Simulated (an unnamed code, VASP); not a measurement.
**RbCaBr3: VASP beside the unnamed code**

```xyz
5
Lattice="5.7367 0.0000 0.0000 0.0000 5.7367 0.0000 0.0000 0.0000 5.7367" Properties=species:S:1:pos:R:3 pbc="T T T"
Rb    2.8683    2.8683    2.8683
Ca    0.0000    0.0000    0.0000
Br    2.8683    0.0000    0.0000
Br    0.0000    2.8683    0.0000
Br    0.0000    0.0000    2.8683
```

Alike in both runs: task single point; functional LDA; k mesh 4 × 4 × 4; no spin polarisation.

|  | VASP | unnamed code |
| --- | --- | --- |
| version | VASP 6.6.1 | unnamed code |
| potentials or method | VASP PAW LDA potentials, release 64 (Rb_sv, Ca_sv, Br), cutoff 500 eV | plane waves, PAW |
| occupations | gaussian, width 0.01 eV | fixed |
| valence electrons in the cell | 40 | 40 |

|  | VASP | unnamed code | unnamed code less VASP |
| --- | --- | --- | --- |
| gap on the k mesh at the Fermi level (eV) | 3.69 | 3.67 | -0.011 |

LDA's correlation is that of Perdew and Zunger in VASP and of Perdew and Wang (1992) in the unnamed code.
